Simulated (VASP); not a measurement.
A run of VASP 6.6.1 is set up as follows.

Contents of INCAR:

```
ALGO = Normal ; DIPOL = 0.5 0.5 0.271
EDIFF = 1E-6 ; ENCUT = 400
GGA = PE ; GGA_COMPAT = F
IDIPOL = 3 ; ISIF = 2
ISMEAR = 0 ; IVDW = 12
LASPH = T ; LCHARG = F
LDIPOL = T ; LREAL = F
LWAVE = F ; NBANDS = 19
NELM = 120 ; NELMDL = -8
PREC = Accurate ; SIGMA = 0.05
```

Contents of KPOINTS:

```
k-points
0
Gamma
  9 9 1
```

The input POSCAR:

```
ZrS2
1.0
    3.5417235633      0.0000000000      0.0000000000
   -1.7708617817      3.0672225790      0.0000000000
    0.0000000000      0.0000000000     20.5514113636
Zr S
1 2
Direct
    0.0000000000      0.0000000000      0.2713052444
    0.3333333333      0.6666666667      0.3479766541
    0.3333333333      0.6666666667      0.1946338346
```

Potentials or basis: VASP PAW PBE potentials, release 64 (Zr_sv, S).

Run with:

```console
$ cat potpaw_PBE.64/Zr_sv/POTCAR potpaw_PBE.64/S/POTCAR > POTCAR
$ mpirun -np 1 vasp_std > vasp.out
```

Problem. What does it give for the band gap on the k mesh?

Solution. 1.03 eV (least direct gap 1.27 eV).

Problem. Estimate the dispersion energy per atom.

Solution. -0.254 eV.

Run time: the PBE+D3(BJ) single point behind this (3 atoms in its input) took 69 s (wall time) on one MPI rank of Intel Xeon 8481C. The host was shared, so the time is rough.
